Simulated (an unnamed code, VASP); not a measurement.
## One calculation of Li2SnHgTe4, two programs

File POSCAR:

```
Li2SnHgTe4
1.0
   -3.1377259418      3.1377259418      6.2982175563
    3.1377259418     -3.1377259418      6.2982175563
    3.1377259418      3.1377259418     -6.2982175563
Li Hg Sn Te
2 1 1 4
Direct
    0.7500000000      0.2500000000      0.5000000000
    0.2500000000      0.7500000000      0.5000000000
    0.0000000000      0.0000000000      0.0000000000
    0.5000000000      0.5000000000      0.0000000000
    0.8742190577      0.8742190577      0.4873468184
    0.1257809423      0.6131277607      0.0000000000
    0.6131277607      0.1257809423      0.0000000000
    0.3868722393      0.3868722393      0.5126531816
```

INCAR.step1

```
PREC = Accurate
ENCUT = 520
ISMEAR = 0
SIGMA = 0.01
LREAL = False
LASPH = True
NELM = 100
NBANDS = 38
GGA = PE
ALGO = Normal
EDIFF = 1E-4
LWAVE = True
LCHARG = False
```

The input INCAR.step2:

```
PREC = Accurate
ENCUT = 520
EDIFF = 1E-7
ISMEAR = 0
SIGMA = 0.01
LREAL = False
LASPH = True
NELM = 100
ALGO = Normal
ISIF = 2
LWAVE = False
LCHARG = False
METAGGA = R2SCAN
LMIXTAU = True
NBANDS = 38
ISTART = 1
```

The input KPOINTS:

```
regular mesh
0
Gamma
  6 6 6
```

Input for the unnamed code:

```yaml
crystal:
  lattice:
    - [-3.1377259418, 3.1377259418, 6.2982175563]
    - [3.1377259418, -3.1377259418, 6.2982175563]
    - [3.1377259418, 3.1377259418, -6.2982175563]
  atoms:
    - { symbol: Li, position: [0.75, 0.25, 0.5] }
    - { symbol: Li, position: [0.25, 0.75, 0.5] }
    - { symbol: Hg, position: [0.0, 0.0, 0.0] }
    - { symbol: Sn, position: [0.5, 0.5, 0.0] }
    - { symbol: Te, position: [0.8742190577, 0.8742190577, 0.4873468184] }
    - { symbol: Te, position: [0.1257809423, 0.6131277607, 0.0] }
    - { symbol: Te, position: [0.6131277607, 0.1257809423, 0.0] }
    - { symbol: Te, position: [0.3868722393, 0.3868722393, 0.5126531816] }
kpoints:
  mp_grid: { grid: [6, 6, 6] }
hamiltonian:
  xc: r2scan
scf:
  occupations: { method: fixed }
  n_extra_bands: 6
output:
  forces: true
  stress: true
  eigenvalues: true
```

Alike in both runs: task single point; functional r2SCAN; k mesh 6 × 6 × 6; no spin polarisation.

|  | VASP | unnamed code |
| --- | --- | --- |
| version | VASP 6.6.1 | unnamed code |
| potentials or method | VASP PAW PBE potentials, release 64 (Li_sv, Hg, Sn_d, Te) | plane waves, PAW |
| plane-wave cutoff (eV) | 520 | 500 |
| occupations | gaussian, width 0.01 eV | fixed |
| valence electrons in the cell | 56 | 104 |

|  | VASP | unnamed code | unnamed code less VASP |
| --- | --- | --- | --- |
| gap on the k mesh at the Fermi level (eV) | 1.00 | 1.01 | +0.008 |
| rms of the force components (eV/Å) | 0.142 | 0.136 | -0.0060 |

VASP's potentials were made for PBE, not for r2SCAN. Atom by atom the forces differ by 0.007 eV/Å (rms over components). VASP's potentials hold 56 valence electrons a cell and the unnamed code's 104, so a difference there can come from the potentials and not from the codes.

Spin-orbit coupling is off throughout. Noted on VASP's run: the cutoff is under 1.25 times that of the potentials, so the pressure is a little rough.

Cost of the runs:

- unnamed code: 46 s of wall time on 2 threads of an Arm Neoverse V2, started by `dft run input.yaml --threads 2 --pin off --max-ram 3686MiB --backend cpu --events-out ev --progress --plain --runs-dir out`.

Each run was timed once on a host shared with other jobs, which can slow it. A time includes anything else that the run computed. The unnamed code was a development build. These times show the scale of the cost.
